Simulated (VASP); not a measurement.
Here is a VASP 6.6.1 calculation.

Contents of INCAR:

```
SYSTEM = Co
PREC     = Accurate       ! precision mode
ENCUT    = 520            ! plane-wave cutoff, eV
EDIFF    = 1E-6           ! SCF threshold, eV
ISMEAR   = -1             ! smearing method
SIGMA    = 0.1            ! smearing width, eV
LREAL    = .False.        ! projectors in reciprocal space
LASPH    = .True.         ! aspherical terms in the spheres
NELM     = 60             ! most SCF steps
ALGO     = Normal         ! electronic algorithm
ISIF     = 2              ! what is computed and relaxed
LWAVE    = .False.        ! write WAVECAR
LCHARG   = .False.        ! write CHGCAR
GGA      = B5             ! functional
ALDAX    = 1.0          
AGGAX    = 1.0          
AGGAC    = 1.0          
ALDAC    = 0.0          
NBANDS   = 16             ! bands
```

The input KPOINTS:

```
regular mesh
0
Gamma
  11 11 11
  0 0 0
```

Contents of POSCAR:

```
Co
1.0
    0.0000000000      2.5014464468      2.5014464468
    2.5014464468      0.0000000000      2.5014464468
    2.5014464468      2.5014464468      0.0000000000
Co
2
Direct
    0.1250000000      0.1250000000      0.1250000000
    0.8750000000      0.8750000000      0.8750000000
```

Potentials or basis: VASP PAW PBE potentials, release 64 (Co).

Command:

```sh
$ cat potpaw_PBE.64/Co/POTCAR > POTCAR
$ mpirun -np 1 vasp_std > vasp.out
```

Predict the pressure.

-0.4 GPa.

Estimate the band gap on the k mesh.

zero (band 9 reaches 6.62 eV, above the bottom of band 10 at 5.97 eV).

Caveat: the PAW data sets were made with another functional, which shifts forces and pressure a little; the run has no spin polarisation. Spin polarisation is off, so any magnetic state and its effect on volume and gap are missing.

Run time: the BLYP single point behind this (2 atoms in its input) took 26 s of wall time on one MPI rank of Intel Xeon 6975P-C. The host was shared, so the time is rough.
